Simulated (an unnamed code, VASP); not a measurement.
## Two plane-wave programs on Si

```
Si
1.0
    -3.27180    3.27180    1.98594
     3.27180   -3.27180    1.98594
     3.27180    3.27180   -1.98594
Si
4
Cartesian
  1.1700 1.1700 0.0000
  2.1018 2.1018 1.9859
  2.1018 -2.1018 1.9859
  -2.1018 2.1018 1.9859
```

Alike in both runs: task single point; functional LDA; k mesh 12 × 12 × 12; occupations gaussian, width 0.03 eV; no spin polarisation.

```csv
,VASP,unnamed code
version,VASP 6.6.1,unnamed code
potentials or method,"VASP PAW LDA potentials, release 64 (Si)","scalar-relativistic, plane waves, PAW"
plane-wave cutoff (eV),520,420
valence electrons in the cell,16,16
```

|  | VASP | unnamed code | unnamed code less VASP |
| --- | --- | --- | --- |
| gap on the k mesh at the Fermi level (eV) | none | none | - |
| pressure (GPa) | -1.8 | -1.8 | -0.03 |
| traceless stress, the component that is largest in VASP (GPa) | -5.61 | -5.57 | +0.041 |
| rms of the force components (eV/Å) | 0.300 | 0.297 | -0.0027 |

LDA's correlation is that of Perdew and Zunger in VASP and of Perdew and Wang (1992) in the unnamed code. Atom by atom the forces differ by 0.003 eV/Å (rms over components). A gap of «none» marks a metal or a gap that the smearing closes.

Time and hardware:

|  | VASP | unnamed code |
| --- | --- | --- |
| wall time | not given | 22 s |
| run on | 1 core | 1 thread |
| processor | Intel Xeon 6975P-C (Granite Rapids) | Intel Xeon at 2.5 GHz (Skylake/Cascade Lake) |
| launch command | `mpirun -np 1 vasp_std > vasp.out` | `dft run input.yaml --threads 1 --pin off --max-ram 2560MiB --backend cpu --events-out ev --progress --plain --runs-dir out` |

Each run was timed once on a shared host, so it is rough. A run may also have computed things that aren't shown. The unnamed code was a development build.
